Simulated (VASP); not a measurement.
# NiPtF6 (a cell with a defect) in VASP: density of states with PBE

Aim: the density of states of NiPtF6 (a cell with a defect) with PBE.

Program: VASP 6.6.1. These are calculated values, not measurements. Logs are shortened: lines on timing, memory, paths and dates and some standing lists are left out, and cuts for length are marked.

**1. The cell of the first run**

The cell holds a defect, 8 atoms: a = 4.846 Å, b = 5.018 Å, c = 5.024 Å, α = 63.61°, β = 117.52°, γ = 122.55°.

**2. Density of states, PBE**

POSCAR reads:

```
NiPtF6
1.0
    4.8427060000     -0.1574400000      0.1047340000
   -2.5577000000      4.3139350000     -0.1732360000
   -2.3699280000      1.3613650000      4.2151470000
Ni Pt F
1 1 6
Direct
    0.4794860000      0.4846170000      0.5093170000
    0.2159350000      0.0831320000      0.8218460000
    0.8822790000      0.3685960000      0.7944260000
    0.6291740000      0.7701780000      0.7649790000
    0.7933580000      0.8856650000      0.2676230000
    0.1132330000      0.6397840000      0.2424040000
    0.3672430000      0.2154230000      0.2773900000
    0.0296910000      0.0317660000      0.0161790000
```

INCAR.step1 reads:

```
SYSTEM = NiPtF6
  PREC = Accurate
  ENCUT = 520
  EDIFF = 1E-6
  ISMEAR = -5
  SIGMA = 0.1
  LREAL = .FALSE.
  LASPH = .TRUE.
  NELM = 120
  ALGO = Normal
  ISIF = 2
  LWAVE = .FALSE.
  LCHARG = .TRUE.
  LMAXMIX = 4
  GGA = PE
  NELECT = 61.0
  NBANDS = 41
  GGA_COMPAT = .FALSE.
  NEDOS = 2001
  LORBIT = 11
```

KPOINTS.step1 reads:

```
regular mesh
0
G
  5 5 4
  0 0 0
```

INCAR.step2 reads:

```
SYSTEM = NiPtF6
  PREC = Accurate
  ENCUT = 520
  EDIFF = 1E-6
  ISMEAR = -5
  SIGMA = 0.1
  LREAL = .FALSE.
  LASPH = .TRUE.
  NELM = 120
  ALGO = Normal
  ISIF = 2
  LWAVE = .FALSE.
  LCHARG = .FALSE.
  LMAXMIX = 4
  GGA = PE
  LORBIT = 11
  NEDOS = 2001
  ICHARG = 11
  NELECT = 61.0
  GGA_COMPAT = .FALSE.
```

KPOINTS.step2 reads:

```
regular mesh
0
G
  8 8 6
  0 0 0
```

Potentials or basis: VASP PAW PBE potentials, release 64 (Ni, Pt, F).

Command:

```bash
> cat potpaw_PBE.64/Ni/POTCAR potpaw_PBE.64/Pt/POTCAR potpaw_PBE.64/F/POTCAR > POTCAR
> cp INCAR.step1 INCAR
> cp KPOINTS.step1 KPOINTS
> mpirun -np 1 vasp_std > vasp.out
> cp INCAR.step2 INCAR
> cp KPOINTS.step2 KPOINTS
> mpirun -np 1 vasp_std > vasp.out
```

OUTCAR:

```text
SYSTEM = NiPtF6
   PREC = Accurate
   ENCUT = 520
   EDIFF = 1E-6
   ISMEAR = -5
   LREAL = .FALSE.
   LASPH = .TRUE.
   NELM = 120
   ISIF = 2
   GGA = PE
   LORBIT = 11
   ICHARG = 11
   NELECT = 61.0

 ion  position               nearest neighbor table
   1  0.479  0.485  0.509-   7 1.87   4 1.97   6 1.98   5 2.02   3 2.02   2 2.10
   2  0.216  0.083  0.822-   8 1.47   1 2.10   6 2.29   4 2.34   7 2.34   3 2.61
   3  0.882  0.369  0.794-   8 1.87   1 2.02   2 2.61
   4  0.629  0.770  0.765-   8 1.88   1 1.97   2 2.34
   5  0.793  0.886  0.268-   8 1.75   1 2.02
   6  0.113  0.640  0.242-   1 1.98   2 2.29
   7  0.367  0.215  0.277-   8 1.65   1 1.87   2 2.34
   8  0.030  0.032  0.016-   2 1.47   7 1.65   5 1.75   3 1.87   4 1.88

  LATTYP: Found a triclinic cell.
 ALAT       =     4.8463963898
 B/A-ratio  =     1.0365800266
 C/A-ratio  =     0.9788033465
 COS(alpha) =     0.0019109364
 COS(beta)  =     0.4525521886
 COS(gamma) =     0.4620631619

  Lattice vectors:

 A1 = (   4.8427060000,  -0.1574400000,   0.1047340000)
 A2 = (   2.3699280000,  -1.3613650000,  -4.2151470000)
 A3 = (   2.2850060000,   4.1564950000,  -0.0685020000)

Analysis of symmetry for initial positions (statically):
=====================================================================
 Subroutine PRICEL returns:
 Original cell was already a primitive cell.

 Routine SETGRP: Setting up the symmetry group for a
 triclinic supercell.

 Subroutine GETGRP returns: Found  1 space group operations
 (whereof  1 operations were pure point group operations)
 out of a pool of  2 trial point group operations.

The static configuration has the point symmetry C_1 .

Analysis of symmetry for dynamics (positions and initial velocities):
=====================================================================
 Subroutine PRICEL returns:
 Original cell was already a primitive cell.

 Routine SETGRP: Setting up the symmetry group for a
 triclinic supercell.

 Subroutine GETGRP returns: Found  1 space group operations
 (whereof  1 operations were pure point group operations)
 out of a pool of  2 trial point group operations.

The dynamic configuration has the point symmetry C_1 .

 Subroutine INISYM returns: Found  1 space group operations
 (whereof  1 operations are pure point group operations),
 and found     1 'primitive' translations

----------------------------------------------------------------------------------------

                                     Primitive cell

  volume of cell :      88.1453

  direct lattice vectors                    reciprocal lattice vectors
     4.842706000 -0.157440000  0.104734000     0.208969803  0.126968056  0.076484526
    -2.557700000  4.313935000 -0.173236000     0.009146419  0.234396252 -0.070560409
    -2.369928000  1.361365000  4.215147000    -0.004816381  0.006478540  0.232439312

  length of vectors
     4.846396390  5.018154560  5.023677699     0.256201383  0.244957203  0.232579454

  position of ions in fractional coordinates (direct lattice)
     0.479486000  0.484617000  0.509317000
     0.215935000  0.083132000  0.821846000
     0.882279000  0.368596000  0.794426000
     0.629174000  0.770178000  0.764979000
     0.793358000  0.885665000  0.267623000
     0.113233000  0.639784000  0.242404000
     0.367243000  0.215423000  0.277390000
     0.029691000  0.031766000  0.016179000

  ion indices of the primitive-cell ions
   primitive index   ion index
                 1           1
                 2           2
                 3           3
                 4           4
                 5           5
                 6           6
                 7           7
                 8           8

----------------------------------------------------------------------------------------

 KPOINTS: regular mesh

Automatic generation of k-mesh.
 Grid dimensions read from file:
 generate k-points for:    8    8    6

 Generating k-lattice:

  Cartesian coordinates                     Fractional coordinates (reciprocal lattice)
     0.026121225  0.015871007  0.009560566     0.125000000  0.000000000 -0.000000000
     0.001143302  0.029299531 -0.008820051     0.000000000  0.125000000  0.000000000
    -0.000802730  0.001079757  0.038739885     0.000000000  0.000000000  0.166666667

  Length of vectors
     0.032025173  0.030619650  0.038763242

  Shift w.r.t. Gamma in fractional coordinates (k-lattice)
     0.000000000  0.000000000  0.000000000

 TETIRR: Found   1152 inequivalent tetrahedra from     2304

 Subroutine IBZKPT returns following result:
 ===========================================

 Found    196 irreducible k-points:

 Following reciprocal coordinates:
            Coordinates               Weight
  0.000000  0.000000  0.000000      1.000000
  0.125000  0.000000  0.000000      2.000000
  0.250000  0.000000  0.000000      2.000000
  0.375000  0.000000  0.000000      2.000000
  0.500000  0.000000  0.000000      1.000000
  0.000000  0.125000  0.000000      2.000000
[... 16 lines left out ...]
  0.125000  0.375000  0.000000      2.000000
  0.250000  0.375000 -0.000000      2.000000
 [... further k-points ...]
   k-points           NKPTS =    196   k-points in BZ     NKDIM =    196   number of bands    NBANDS=     36
   number of dos      NEDOS =   2001   number of ions     NIONS =      8
   total plane-waves  NPLWV =  57600
   dimension x,y,z NGX =    36 NGY =   40 NGZ =   40
   dimension x,y,z NGXF=    72 NGYF=   80 NGZF=   80
   ions per type =               1   1   6
   NGX,Y,Z   is equivalent  to a cutoff of  12.35, 13.25, 13.24 a.u.
   NGXF,Y,Z  is equivalent  to a cutoff of  24.70, 26.50, 26.47 a.u.
 SYSTEM =  NiPtF6
   PREC   = accura    normal or accurate (medium, high low for compatibility)
   ISTART =      0    job   : 0-new  1-cont  2-samecut
   ICHARG =     11    charge: 1-file 2-atom 10-const
   ISPIN  =      1    spin polarized calculation?
   LNONCOLLINEAR =      F non collinear calculations
   LSORBIT =      F    spin-orbit coupling
   LASPH  =      T    aspherical Exc in radial PAW
   ENCUT  =  520.0 eV  38.22 Ry    6.18 a.u.   9.01  9.33  9.34*2*pi/ulx,y,z
   NELM   =    120;   NELMIN=  2; NELMDL=  0     # of ELM steps
   EDIFF  = 0.1E-05   stopping-criterion for ELM
   LREAL  =      F    real-space projection
   EDIFFG = 0.1E-04   stopping-criterion for IOM
   NSW    =      0    number of steps for IOM
   IBRION =     -1    ionic relax: 0-MD 1-quasi-New 2-CG
   NFREE  =      0    steps in history (QN), initial steepest desc. (CG)
   ISIF   =      2    stress and relaxation
   ISYM   =      2    0-nonsym 1-usesym 2-fastsym
   POTIM  = 0.5000    time-step for ionic-motion
   TEBEG  =    0.0;   TEEND  =   0.0 temperature during run
   PSTRESS=    0.0 pullay stress
   NELECT =      61.0000    total number of electrons
   NUPDOWN=      -1.0000    fix difference up-down
   EMIN   =  10.00;   EMAX   =-10.00  energy-range for DOS
   EFERMI =   0.00;   METHOD = LEGACY
   ISMEAR =    -5;   SIGMA  =   0.10  broadening in eV -4-tet -1-fermi 0-gaus
   EFERMI_NEDOS =   21; number of points for ismear=-14 and -15
   IALGO  =     38    algorithm
   IMIX   =      4    mixing-type and parameters
     AMIX     =   0.40;   BMIX     =  1.00
     AMIX_MAG =   1.60;   BMIX_MAG =  1.00
  volume/ion in A,a.u.               =      11.02        74.35
  Fermi-wavevector in a.u.,A,eV,Ry     =   1.448055  2.736427 28.529555  2.096863
  Thomas-Fermi vector in A             =   2.565940
   LORBIT       =     11    0 simple, 1 ext, 2 COOP (PROOUT), +10 PAW based schemes
   GGA     = PE    functional components
   LHFCALC =     F    Hartree Fock is set to
   AEXX    =    0.0000 exact exchange contribution
   IVDW    =     0    specifies the selected vdW correction
   LEPSILON=     F    determine dielectric tensor
   LRPA    =     F    only Hartree local field effects (RPA)
 non-spin polarized calculation
 Fermi weights with tetrahedron method with Bloechl corrections
  energy-cutoff  :      520.00
  volume of cell :       88.15
 maximum number of plane-waves:      2390

 number of electron      60.9999991 magnetization

 Free energy of the ion-electron system (eV)
  ---------------------------------------------------
  ext. energy  EPLUGINS =         0.00000000
  ---------------------------------------------------
  free energy    TOTEN  =       -19.87452161 eV

  energy without entropy =      -19.87452161  energy(sigma->0) =      -19.87452161

 E-fermi :   1.5117     XC(G=0): -10.5424

 val. band max:        1.5159057534   @ k =   0.0000   0.1250   0.1667
 cond. band min:       1.5118697613   @ k =   0.3750   0.3750   0.0000
 fundamental gap:     -0.0040359921
 Fermi energy:         1.5116839006

 k-point     1 :       0.0000    0.0000    0.0000
  band No.  band energies     occupation
      1     -27.1457      2.00000
      2     -20.7339      2.00000
      3     -19.9321      2.00000
      4     -19.5097      2.00000
      5     -19.3632      2.00000
      6     -19.1813      2.00000
[... 28 lines left out ...]
     35       5.0209      0.00000
     36      11.3176      0.00000

 k-point     2 :       0.1250    0.0000    0.0000
  band No.  band energies     occupation
      1     -27.1431      2.00000
      2     -20.7534      2.00000
      3     -19.9025      2.00000
      4     -19.5140      2.00000
      5     -19.3711      2.00000
      6     -19.1846      2.00000
[... 28 lines left out ...]
     35       5.0630      0.00000
     36      11.3214      0.00000
[... 817 lines left out ...]
     35       5.2985      0.00000
     36       9.5524      0.00000

 k-point    24 :       0.2500    0.3750   -0.0000
  band No.  band energies     occupation
      1     -27.1309      2.00000
      2     -20.8045      2.00000
      3     -19.8215      2.00000
      4     -19.6195      2.00000
      5     -19.3106      2.00000
      6     -19.1865      2.00000
[... 28 lines left out ...]
     35       5.3843      0.00000
     36       9.8228      0.00000

 [... further k-points ...]
[... 5 lines left out ...]
  --------------------------------------------------------------------------------------
  -------------------------------------------------------------------------------------
  Total       23.8210699      4.4100057     15.3637538      1.7404271      0.3393249    -20.7602497
  in kB      432.9847981     80.1586755    279.2599932     31.6349558      6.1677550   -377.3496546
  external PRESSURE =     264.1344889 kB  Pullay stress =       0.0000000 kB

 VOLUME and BASIS-vectors are now :
 -----------------------------------------------------------------------------
  energy-cutoff  :      520.00
  volume of cell :       88.15
      direct lattice vectors                 reciprocal lattice vectors
     4.842706000 -0.157440000  0.104734000     0.208969803  0.126968056  0.076484526
    -2.557700000  4.313935000 -0.173236000     0.009146419  0.234396252 -0.070560409
    -2.369928000  1.361365000  4.215147000    -0.004816381  0.006478540  0.232439312

 POSITION                                       TOTAL-FORCE (eV/Angst)
 -----------------------------------------------------------------------------------
     -0.12454      2.70848      2.11311         2.789565      4.792913     -3.170840
     -1.11463      1.44346      3.47242        21.504665     -5.437034    -12.475869
      1.44713      2.53270      3.37717        -3.510825      1.843094     -3.032413
     -0.73592      4.26486      3.15697        -0.630727     -3.349257     -2.288123
      0.94249      4.06013      1.05773        -4.447313     -1.186727      3.545289
     -1.66250      3.07216      0.92279         2.874684     -2.291627      2.172137
      0.57007      1.24913      1.17038         1.130108      5.172222      4.978332
      0.02419      0.15439      0.06580       -19.710157      0.456416     10.271488
 -----------------------------------------------------------------------------------
    total drift:                                0.002282      0.000421     -0.003644

  FREE ENERGIE OF THE ION-ELECTRON SYSTEM (eV)
  ---------------------------------------------------
  free  energy   TOTEN  =       -19.8745216085 eV

  energy  without entropy=      -19.8745216085  energy(sigma->0) =      -19.87452161

 total charge

# of ion       s       p       d       tot
------------------------------------------
    1        0.410   0.528   8.081   9.019
    2        0.620   0.648   8.297   9.566
    3        1.757   4.197   0.000   5.953
    4        1.757   4.212   0.000   5.969
    5        1.759   4.202   0.000   5.960
    6        1.755   4.212   0.000   5.967
    7        1.769   4.214   0.000   5.983
    8        1.834   4.271   0.000   6.105
--------------------------------------------------
tot         11.661  26.484  16.378  54.522
```

It took 16 min on 1 thread of Intel Xeon 8259CL, shared host; peak memory 0.64 GiB.

What came out:

- Valence electrons inside the program's atomic spheres: Ni 9.02; Pt 9.57; F 5.95, 5.97, 5.96, 5.98, 6.11

Levels at points of the mesh, in eV from the Fermi level:
```
           k point  band 27  band 28  band 29  band 30  band 31  band 32  band 33  band 34  band 35  band 36
(0.00, 0.00, 0.00)    -1.10    -0.88    -0.72    -0.39     0.05     0.28     0.49     0.74     3.51     9.81
(0.50, 0.00, 0.00)    -1.07    -0.78    -0.71    -0.39    -0.13     0.79     0.84     1.40     3.91     8.81
(0.00, 0.50, 0.00)    -1.04    -0.86    -0.67    -0.38    -0.13     0.17     0.93     1.53     3.78     7.83
(0.50, 0.50, 0.00)    -1.09    -0.95    -0.61    -0.56     0.17     0.36     0.60     1.41     3.99     8.20
(0.00, 0.00, 0.50)    -1.02    -0.86    -0.67    -0.52    -0.15     0.29     0.86     1.46     3.80     8.30
(0.50, 0.00, 0.50)    -1.03    -0.93    -0.72    -0.52     0.27     0.38     0.60     1.34     4.08     8.82
(0.00, 0.50, 0.50)    -0.94    -0.70    -0.61    -0.49     0.15     0.29     0.44     1.19     4.14     8.49
(0.50, 0.50, 0.50)    -1.14    -0.92    -0.79    -0.43    -0.17     0.56     0.93     1.28     3.96     9.15
```

Caveat: the k points lie up to 0.37 Å⁻¹ apart; the cell carries a net charge on a neutralising background, which shifts energy and pressure; the cell is charged against a uniform background, so pressure and absolute levels hang on convention; spin-orbit coupling is left out, which moves the levels of the heavy elements; an odd number of electrons without spin polarisation forces a metal; a magnetic or distorted state may lie lower; the run has no spin polarisation; semilocal functionals often make such compounds metallic where correlation or magnetic order opens a gap, which also shifts bond lengths; tetrahedron occupations give inexact forces and stress in metals. Spin polarisation is off, so any magnetic state and its effect on volume and gap are missing.
